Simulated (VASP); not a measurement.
Set up this calculation in VASP 6.6.1, as the native input.

| Item | Value |
| --- | --- |
| Task | single point |
| Functional | PBEsol |
| Potentials or basis | VASP PAW PBE potentials, release 64 (Ta_pv, N) |
| Cutoff | 520 eV |
| k mesh | 20 × 20 × 20 |
| Occupations | gaussian, width 0.15 eV |
| Spin | no spin polarisation |
| Dipole correction | no |
| Further INCAR settings | ALGO = Normal; EDIFF = 1e-06; NBANDS = 15 |

The structure of TaN lies in POSCAR:

```
TaN
1.0
    0.0000000000      2.2256636492      2.2256636492
    2.2256636492      0.0000000000      2.2256636492
    2.2256636492      2.2256636492      0.0000000000
Ta N
1 1
Direct
    0.5000000000      0.5000000000      0.5000000000
    0.0000000000      0.0000000000      0.0000000000
```

The input as run:

INCAR

```
PREC = Accurate
ENCUT = 520
EDIFF = 1E-6
ISMEAR = 0
SIGMA = 0.15
LREAL = False
LASPH = True
NELM = 80
ALGO = Normal
ISIF = 2
LWAVE = False
LCHARG = False
GGA = PS
NBANDS = 15
```

KPOINTS

```
Automatic mesh
0
Gamma
  20 20 20
```

Potentials or basis: VASP PAW PBE potentials, release 64 (Ta_pv, N).

Run with:

```bash
$ cat potpaw_PBE.64/Ta_pv/POTCAR potpaw_PBE.64/N/POTCAR > POTCAR
$ mpirun -np 1 vasp_std > vasp.out
```

Results of the run:

- Pressure: -15.6 GPa
- Band gap on the k mesh: zero (bands 8 and 9 overlap by 3.82 eV)

Caveat: the cell stands under tension; the PAW data sets were made with another functional, which shifts forces and pressure a little; spin-orbit coupling is left out, which moves the levels of the heavy elements.

Run time: 25 s on 1 thread of Intel(R) Xeon(R) 6975P-C (Granite Rapids), with other jobs on the host, peak memory 0.21 GiB.
